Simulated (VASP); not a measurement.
# HfTe2 in VASP: a series of runs, part 2 of 2

VASP 6.6.1.

**3. Single point, PBE+D3(BJ)**

This run uses another cell than the first one.

Input file INCAR:

```
SYSTEM = HfTe2
ALGO = Normal
DIPOL = 0.5 0.5 0.500
EDIFF = 1E-6
ENCUT = 400
GGA = PE
GGA_COMPAT = .FALSE.
IDIPOL = 3
ISIF = 2
ISMEAR = 0
IVDW = 12
LASPH = .TRUE.
LCHARG = .TRUE.
LDIPOL = .TRUE.
LELF = .TRUE.
LREAL = .FALSE.
LVACPOTAV = .TRUE.
LVHAR = .TRUE.
LWAVE = .FALSE.
NBANDS = 18
NELM = 120
NELMDL = -8
PREC = Accurate
SIGMA = 0.1
```

Input file KPOINTS:

```
k-points
0
G
  6 6 1
  0 0 0
```

Input file POSCAR:

```
HfTe2
1.0
    3.9159222476      0.0000000000      0.0000000000
   -1.9579611238      3.3912881456      0.0000000000
    0.0000000000      0.0000000000     32.0000000000
Hf Te
1 2
Direct
    0.0000000000      0.0000000000      0.5000000000
    0.3333333333      0.6666666667      0.5558762468
    0.6666666667      0.3333333333      0.4441237532
```

Potentials or basis: VASP PAW PBE potentials, release 64 (Hf_pv, Te).

The run is started by

```bash
cat potpaw_PBE.64/Hf_pv/POTCAR potpaw_PBE.64/Te/POTCAR > POTCAR
mpirun -np 1 vasp_std > vasp.out
```

OUTCAR:

```text
SYSTEM = HfTe2
   EDIFF = 1E-6
   ENCUT = 400
   GGA = PE
   ISIF = 2
   ISMEAR = 0
   IVDW = 12
   LASPH = .TRUE.
   LREAL = .FALSE.
   NELM = 120
   NELMDL = -8
   PREC = Accurate
 IVDW          = 12

 ion  position               nearest neighbor table
   1  0.000  0.000  0.500-   2 2.88   3 2.88   2 2.88   3 2.88   3 2.88   2 2.88
   2  0.333  0.667  0.556-   1 2.88   1 2.88   1 2.88
   3  0.667  0.333  0.444-   1 2.88   1 2.88   1 2.88

  LATTYP: Found a hexagonal cell.
 ALAT       =     3.9159222476
 C/A-ratio  =     8.1717659281

  Lattice vectors:

 A1 = (   3.9159222476,   0.0000000000,   0.0000000000)
 A2 = (  -1.9579611238,   3.3912881456,   0.0000000000)
 A3 = (   0.0000000000,   0.0000000000,  32.0000000000)

Analysis of symmetry for initial positions (statically):
=====================================================================
 Subroutine PRICEL returns:
 Original cell was already a primitive cell.

 Routine SETGRP: Setting up the symmetry group for a
 hexagonal supercell.

 Subroutine GETGRP returns: Found 12 space group operations
 (whereof 12 operations were pure point group operations)
 out of a pool of 24 trial point group operations.

The static configuration has the point symmetry D_3d.

Analysis of symmetry for dynamics (positions and initial velocities):
=====================================================================
 Subroutine PRICEL returns:
 Original cell was already a primitive cell.

 Routine SETGRP: Setting up the symmetry group for a
 hexagonal supercell.

 Subroutine GETGRP returns: Found 12 space group operations
 (whereof 12 operations were pure point group operations)
 out of a pool of 24 trial point group operations.

The dynamic configuration has the point symmetry D_3d.

 Subroutine INISYM returns: Found 12 space group operations
 (whereof 12 operations are pure point group operations),
 and found     1 'primitive' translations

----------------------------------------------------------------------------------------

                                     Primitive cell

  volume of cell :     424.9607

  direct lattice vectors                    reciprocal lattice vectors
     3.915922248  0.000000000  0.000000000     0.255367685  0.147436602  0.000000000
    -1.957961124  3.391288146  0.000000000     0.000000000  0.294873204  0.000000000
     0.000000000  0.000000000 32.000000000     0.000000000  0.000000000  0.031250000

  length of vectors
     3.915922248  3.915922248 32.000000000     0.294873204  0.294873204  0.031250000

  position of ions in fractional coordinates (direct lattice)
     0.000000000  0.000000000  0.500000000
     0.333333333  0.666666667  0.555876247
     0.666666667  0.333333333  0.444123753

  ion indices of the primitive-cell ions
   primitive index   ion index
                 1           1
                 2           2
                 3           3

----------------------------------------------------------------------------------------

 KPOINTS: k-points

Automatic generation of k-mesh.
 Grid dimensions read from file:
 generate k-points for:    6    6    1

 Generating k-lattice:

  Cartesian coordinates                     Fractional coordinates (reciprocal lattice)
     0.042561281  0.024572767  0.000000000     0.166666667  0.000000000  0.000000000
     0.000000000  0.049145534  0.000000000     0.000000000  0.166666667  0.000000000
     0.000000000  0.000000000  0.031250000     0.000000000  0.000000000  1.000000000

  Length of vectors
     0.049145534  0.049145534  0.031250000

  Shift w.r.t. Gamma in fractional coordinates (k-lattice)
     0.000000000  0.000000000  0.000000000

 Subroutine IBZKPT returns following result:
 ===========================================

 Found      7 irreducible k-points:

 Following reciprocal coordinates:
            Coordinates               Weight
  0.000000  0.000000  0.000000      1.000000
  0.166667 -0.000000  0.000000      6.000000
  0.333333 -0.000000  0.000000      6.000000
  0.500000 -0.000000  0.000000      3.000000
  0.166667  0.166667  0.000000      6.000000
  0.333333  0.166667  0.000000     12.000000
  0.333333  0.333333  0.000000      2.000000
   k-points           NKPTS =      7   k-points in BZ     NKDIM =      7   number of bands    NBANDS=     18
   number of dos      NEDOS =    301   number of ions     NIONS =      3
   total plane-waves  NPLWV = 164640
   dimension x,y,z NGX =    28 NGY =   28 NGZ =  210
   dimension x,y,z NGXF=    56 NGYF=   56 NGZF=  420
   ions per type =               1   2
   NGX,Y,Z   is equivalent  to a cutoff of  11.89, 11.89, 10.91 a.u.
   NGXF,Y,Z  is equivalent  to a cutoff of  23.77, 23.77, 21.82 a.u.
 SYSTEM =  HfTe2
   PREC   = accura    normal or accurate (medium, high low for compatibility)
   ISTART =      0    job   : 0-new  1-cont  2-samecut
   ICHARG =      2    charge: 1-file 2-atom 10-const
   ISPIN  =      1    spin polarized calculation?
   LNONCOLLINEAR =      F non collinear calculations
   LSORBIT =      F    spin-orbit coupling
   LASPH  =      T    aspherical Exc in radial PAW
   ENCUT  =  400.0 eV  29.40 Ry    5.42 a.u.   6.39  6.39 52.18*2*pi/ulx,y,z
   NELM   =    120;   NELMIN=  2; NELMDL= -8     # of ELM steps
   EDIFF  = 0.1E-05   stopping-criterion for ELM
   LREAL  =      F    real-space projection
   EDIFFG = 0.1E-04   stopping-criterion for IOM
   NSW    =      0    number of steps for IOM
   IBRION =     -1    ionic relax: 0-MD 1-quasi-New 2-CG
   NFREE  =      0    steps in history (QN), initial steepest desc. (CG)
   ISIF   =      2    stress and relaxation
   ISYM   =      2    0-nonsym 1-usesym 2-fastsym
   POTIM  = 0.5000    time-step for ionic-motion
   TEBEG  =    0.0;   TEEND  =   0.0 temperature during run
   PSTRESS=    0.0 pullay stress
   NELECT =      22.0000    total number of electrons
   NUPDOWN=      -1.0000    fix difference up-down
   EMIN   =  10.00;   EMAX   =-10.00  energy-range for DOS
   EFERMI =   0.00;   METHOD = LEGACY
   ISMEAR =     0;   SIGMA  =   0.10  broadening in eV -4-tet -1-fermi 0-gaus
   EFERMI_NEDOS =   21; number of points for ismear=-14 and -15
   IALGO  =     38    algorithm
   IMIX   =      4    mixing-type and parameters
     AMIX     =   0.40;   BMIX     =  1.00
     AMIX_MAG =   1.60;   BMIX_MAG =  1.00
  volume/ion in A,a.u.               =     141.65       955.93
  Fermi-wavevector in a.u.,A,eV,Ry     =   0.610145  1.153006  5.065129  0.372277
  Thomas-Fermi vector in A             =   1.665598
   LORBIT       =      0    0 simple, 1 ext, 2 COOP (PROOUT), +10 PAW based schemes
   GGA     = PE    functional components
   LHFCALC =     F    Hartree Fock is set to
   AEXX    =    0.0000 exact exchange contribution
   IVDW    =    12    specifies the selected vdW correction
   LEPSILON=     F    determine dielectric tensor
   LRPA    =     F    only Hartree local field effects (RPA)
 non-spin polarized calculation
 Gauss-broadening in eV      SIGMA  =   0.10
  energy-cutoff  :      400.00
  volume of cell :      424.96
 maximum number of plane-waves:      7777
 NGX is ok and might be reduce to    28
   NGX = 13   NGY = 13   NGZ =105

 number of electron      22.0000000 magnetization

 dipolmoment           0.000000      0.000000     -0.000000 electrons x Angstroem

 Free energy of the ion-electron system (eV)
  ---------------------------------------------------
  ext. energy  EPLUGINS =         0.00000000
  ---------------------------------------------------
  free energy    TOTEN  =       -18.64321987 eV

  energy without entropy =      -18.63761832  energy(sigma->0) =      -18.64041910

 E-fermi :  -2.5769     XC(G=0):  -2.3987

 val. band max:       -2.5997105136   @ k =   0.5000  -0.0000   0.0000
 cond. band min:      -2.4315728745   @ k =   0.3333  -0.0000   0.0000
 fundamental gap:      0.1681376391
 Fermi energy:        -2.5768533484

 k-point     1 :       0.0000    0.0000    0.0000
  band No.  band energies     occupation
      1     -34.0747      2.00000
      2     -34.0726      2.00000
      3     -34.0726      2.00000
      4     -14.5712      2.00000
      5     -13.5816      2.00000
      6      -7.1169      2.00000
[... 124 lines left out ...]
      5     -12.9785      2.00000
      6      -6.7989      2.00000
[... 10 lines left out ...]
     17       2.1825      0.00000
     18       4.0475      0.00000

------------------------ aborting loop because EDIFF is reached ----------------------------------------

 Edisp (eV)   -0.90835

 E8    (eV) :    -0.4635

  FORCE on cell =-STRESS in cart. coord.  units (eV):
  Direction    XX          YY          ZZ          XY          YZ          ZX
  --------------------------------------------------------------------------------------
  -------------------------------------------------------------------------------------
  Total      -0.12623    -0.12623    -0.10268     0.00000     0.00000     0.00000
  in kB      -0.47591    -0.47591    -0.38712     0.00000     0.00000     0.00000
  external pressure =       -0.45 kB  Pullay stress =        0.00 kB

 VOLUME and BASIS-vectors are now :
 -----------------------------------------------------------------------------
  energy-cutoff  :      400.00
  volume of cell :      424.96
      direct lattice vectors                 reciprocal lattice vectors
     3.915922248  0.000000000  0.000000000     0.255367685  0.147436602  0.000000000
    -1.957961124  3.391288146  0.000000000     0.000000000  0.294873204  0.000000000
     0.000000000  0.000000000 32.000000000     0.000000000  0.000000000  0.031250000

 POSITION                                       TOTAL-FORCE (eV/Angst)
 -----------------------------------------------------------------------------------
      0.00000      0.00000     16.00000         0.000000      0.000000      0.000000
     -0.00000      2.26086     17.78804        -0.000000     -0.000000     -0.023364
      1.95796      1.13043     14.21196         0.000000      0.000000      0.023364
 -----------------------------------------------------------------------------------
    total drift:                                0.000000      0.000000     -0.000000

  FREE ENERGIE OF THE ION-ELECTRON SYSTEM (eV)
  ---------------------------------------------------
  free  energy   TOTEN  =       -19.5515657805 eV

  energy  without entropy=      -19.5459642393  energy(sigma->0) =      -19.54876501

 vacuum level on the upper side and lower side of the slab         2.164         2.164
```

Wall time 1.7 min (1 thread of Intel Xeon 8481C, shared host); peak memory 0.43 GiB.

What came out:

```yaml
Free_energy: -19.5516 eV
Largest_force: 0.023 eV/Å
Band_gap_on_the_k_mesh: zero (bands 11 and 12 overlap by 0.51 eV)
Dispersion_energy_per_atom: -0.303 eV
```

Forces in eV/Å, atoms in the order of the input:
```
Hf   0.000  0.000  0.000
Te   0.000  0.000 -0.023
Te   0.000  0.000  0.023
```

Levels at points of the mesh, in eV from the Fermi level:
```tsv
k point	band 9	band 10	band 11	band 12	band 13	band 14
(0.00, 0.00, 0.00)	-1.49	0.48	0.48	0.97	1.00	1.00
(0.50, 0.00, 0.00)	-2.13	-1.84	-0.95	-0.02	2.59	2.69
```

Caveat: spin-orbit coupling is left out, which moves the levels of the heavy elements.

**4. Single point, PBE+D3(BJ)**

This run uses another cell than the first one.

Input file INCAR:

```
  PREC = Accurate
  ENCUT = 400
  EDIFF = 1E-6
  ISMEAR = 0
  SIGMA = 0.1
  LREAL = F
  LASPH = T
  NELM = 120
  ALGO = Normal
  ISIF = 2
  LWAVE = F
  LCHARG = T
  LDIPOL = T
  IDIPOL = 3
  DIPOL = 0.5 0.5 0.500
  GGA = PE
  IVDW = 12
  LELF = T
  LVHAR = T
  LVACPOTAV = T
  NBANDS = 18
  GGA_COMPAT = F
  NELMDL = -8
```

Input file KPOINTS:

```
regular mesh
0
Gamma
  6 6 1
```

Input file POSCAR:

```
HfTe2
1.0
    4.2413640000      0.0000000000      0.0000000000
   -2.1206820000      3.6731289707      0.0000000000
    0.0000000000      0.0000000000     32.0000000000
Hf Te
1 2
Direct
    0.0000000000      0.0000000000      0.5000000000
    0.3333333333      0.6666666667      0.5562087467
    0.6666666667      0.3333333333      0.4437912533
```

The run is started by

```bash
cat potpaw_PBE.64/Hf_pv/POTCAR potpaw_PBE.64/Te/POTCAR > POTCAR
mpirun -np 1 vasp_std > vasp.out
```

It took 2.7 min on 1 thread of Intel Xeon 8481C, shared host; peak memory 0.41 GiB.

It converged, with:

```
Free energy                : -19.0573 eV
Largest force              : 1.142 eV/Å
Band gap on the k mesh     : 0.20 eV (least direct gap 0.80 eV)
Dispersion energy per atom : -0.255 eV
```

Forces on the atoms (eV/Å):
```
Hf   0.000  0.000  0.000
Te   0.000  0.000 -1.142
Te   0.000  0.000  1.142
```

Levels at points of the mesh, in eV from the valence-band top:
| k point | band 7 | band 8 | band 9 | band 10 | band 11 | band 12 | band 13 | band 14 | band 15 | band 16 |
| --- | --- | --- | --- | --- | --- | --- | --- | --- | --- | --- |
| (0.00, 0.00, 0.00) | -1.97 | -1.97 | -1.04 | 0.00 | 0.00 | 0.80 | 0.80 | 0.96 | 3.41 | 3.50 |
| (0.50, 0.00, 0.00) | -3.09 | -2.13 | -1.99 | -1.57 | -1.14 | 0.20 | 1.79 | 1.85 | 3.36 | 3.61 |

Caveat: semilocal functionals underestimate gaps, and a narrow one can read as zero; spin-orbit coupling is left out, which moves the levels of the heavy elements.

**5. Single point, PBE+D3(BJ)**

This run uses another cell than the first one.

Input file INCAR:

```
SYSTEM = HfTe2
PREC = Accurate ; ENCUT = 400
EDIFF = 1E-6 ; ISMEAR = 0
SIGMA = 0.1 ; LREAL = .False.
LASPH = .True. ; NELM = 120
ALGO = Normal ; ISIF = 2
LWAVE = .False. ; LCHARG = .False.
LDIPOL = .True. ; IDIPOL = 3
DIPOL = 0.5 0.5 0.304 ; GGA = PE
IVDW = 12 ; NBANDS = 18
GGA_COMPAT = .False. ; NELMDL = -8
```

Input file KPOINTS:

```
regular mesh
0
Gamma
  9 9 1
  0 0 0
```

Input file POSCAR:

```
HfTe2
1.0
    3.9048266119      0.0000000000      0.0000000000
   -1.9524133059      3.3816790433      0.0000000000
    0.0000000000      0.0000000000     19.0899901584
Hf Te
1 2
Direct
    0.0000000000      0.0000000000      0.3035619731
    0.3333333333      0.6666666667      0.3975900509
    0.6666666667      0.3333333333      0.2095338953
```

Potentials or basis: VASP PAW PBE potentials, release 64 (Hf_pv, Te).

The run is started by

```bash
cat potpaw_PBE.64/Hf_pv/POTCAR potpaw_PBE.64/Te/POTCAR > POTCAR
mpirun -np 1 vasp_std > vasp.out
```

OUTCAR:

```text
SYSTEM = HfTe2
   PREC = Accurate
   ENCUT = 400
   EDIFF = 1E-6
   ISMEAR = 0
   LREAL = .False.
   LASPH = .True.
   NELM = 120
   ISIF = 2
   GGA = PE
   IVDW = 12
   NELMDL = -8
 IVDW          = 12

 ion  position               nearest neighbor table
   1  0.000  0.000  0.304-   2 2.88   3 2.88   2 2.88   3 2.88   2 2.88   3 2.88
   2  0.333  0.667  0.398-   1 2.88   1 2.88   1 2.88
   3  0.667  0.333  0.210-   1 2.88   1 2.88   1 2.88

  LATTYP: Found a hexagonal cell.
 ALAT       =     3.9048266119
 C/A-ratio  =     4.8888189043

[... 443 lines left out ...]
  FORCE on cell =-STRESS in cart. coord.  units (eV):
  Direction    XX          YY          ZZ          XY          YZ          ZX
  --------------------------------------------------------------------------------------
  -------------------------------------------------------------------------------------
  Total      -0.00111    -0.00111    -0.19805    -0.00000     0.00000     0.00000
  in kB      -0.00703    -0.00703    -1.25876    -0.00000     0.00000     0.00000
  external pressure =       -0.42 kB  Pullay stress =        0.00 kB

 VOLUME and BASIS-vectors are now :
 -----------------------------------------------------------------------------
  energy-cutoff  :      400.00
  volume of cell :      252.08
      direct lattice vectors                 reciprocal lattice vectors
     3.904826612  0.000000000  0.000000000     0.256093317  0.147855546  0.000000000
    -1.952413306  3.381679043  0.000000000     0.000000000  0.295711091  0.000000000
     0.000000000  0.000000000 19.089990158     0.000000000  0.000000000  0.052383474

 POSITION                                       TOTAL-FORCE (eV/Angst)
 -----------------------------------------------------------------------------------
      0.00000      0.00000      5.79500        -0.000000     -0.000000      0.000000
     -0.00000      2.25445      7.58999         0.000000      0.000000     -0.046798
      1.95241      1.12723      4.00000        -0.000000     -0.000000      0.046798
 -----------------------------------------------------------------------------------
    total drift:                                0.000000      0.000000     -0.000030

  FREE ENERGIE OF THE ION-ELECTRON SYSTEM (eV)
  ---------------------------------------------------
  free  energy   TOTEN  =       -19.5659794328 eV

  energy  without entropy=      -19.5583113053  energy(sigma->0) =      -19.56214537

 vacuum level on the upper side and lower side of the slab         3.561         3.560
```

OSZICAR:

```text
N       E                     dE             d eps       ncg     rms          rms(c)
DAV:   1     0.751190978023E+02    0.75119E+02   -0.83238E+03   536   0.733E+02
DAV:   2    -0.132615654794E+02   -0.88381E+02   -0.86325E+02   562   0.147E+02
DAV:   3    -0.194098651051E+02   -0.61483E+01   -0.61164E+01   582   0.369E+01
[... 17 lines left out ...]
DAV:  21    -0.186514302451E+02   -0.19088E-04   -0.22983E-06   520   0.368E-03    0.490E-03
DAV:  22    -0.186514543598E+02   -0.24115E-04   -0.90793E-07   412   0.265E-03    0.457E-03
DAV:  23    -0.186514678267E+02   -0.13467E-04   -0.70491E-07   434   0.196E-03    0.112E-03
DAV:  24    -0.186514707498E+02   -0.29231E-05   -0.11773E-07   448   0.800E-04    0.887E-04
DAV:  25    -0.186514717242E+02   -0.97446E-06   -0.42269E-08   430   0.437E-04
   1 F= -.19565979E+02 E0= -.19562145E+02  d E =-.766813E-02
```

It took 80 s on 1 thread of Intel Xeon (Emerald Rapids), shared host; peak memory 0.32 GiB.

What came out:

```yaml
Free_energy: -19.5660 eV
Largest_force: 0.047 eV/Å
Band_gap_on_the_k_mesh: zero (bands 11 and 12 overlap by 0.53 eV)
Dispersion_energy_per_atom: -0.305 eV
```

Forces on the atoms (eV/Å):
```
Hf   0.000  0.000  0.000
Te   0.000  0.000 -0.047
Te   0.000  0.000  0.047
```

Caveat: spin-orbit coupling is left out, which moves the levels of the heavy elements.

**6. Summary**

```csv
cell,k mesh,gap on the mesh (eV),largest force (eV/Å)
"a = 3.905, b = 3.905, c = 20.190 Å, angles 90.0, 90.0, 120.0°, 3 atoms, atomic positions A",9 × 9 × 1,none,0.05
"a = 3.916, b = 3.916, c = 32.000 Å, angles 90.0, 90.0, 120.0°, 3 atoms, atomic positions B",6 × 6 × 1,none,0.02
"a = 4.241, b = 4.241, c = 32.000 Å, angles 90.0, 90.0, 120.0°, 3 atoms, atomic positions C",6 × 6 × 1,0.20,1.14
"a = 3.905, b = 3.905, c = 19.090 Å, angles 90.0, 90.0, 120.0°, 3 atoms, atomic positions A",9 × 9 × 1,none,0.05
```

Alike in all rows: task single point; level PBE+D3(BJ); potentials or basis VASP PAW PBE potentials, release 64 (Hf_pv, Te); no spin polarisation; cutoff (eV) 400; smearing gaussian 0.1 eV.

Caveats: spin-orbit coupling is left out, which moves the levels of the heavy elements; semilocal functionals underestimate gaps, and a narrow one can read as zero (at least some runs).

Absolute energies hang on the potentials; compare differences alone.

The gap in the log of VASP goes by the Fermi energy; the results here count the filled bands.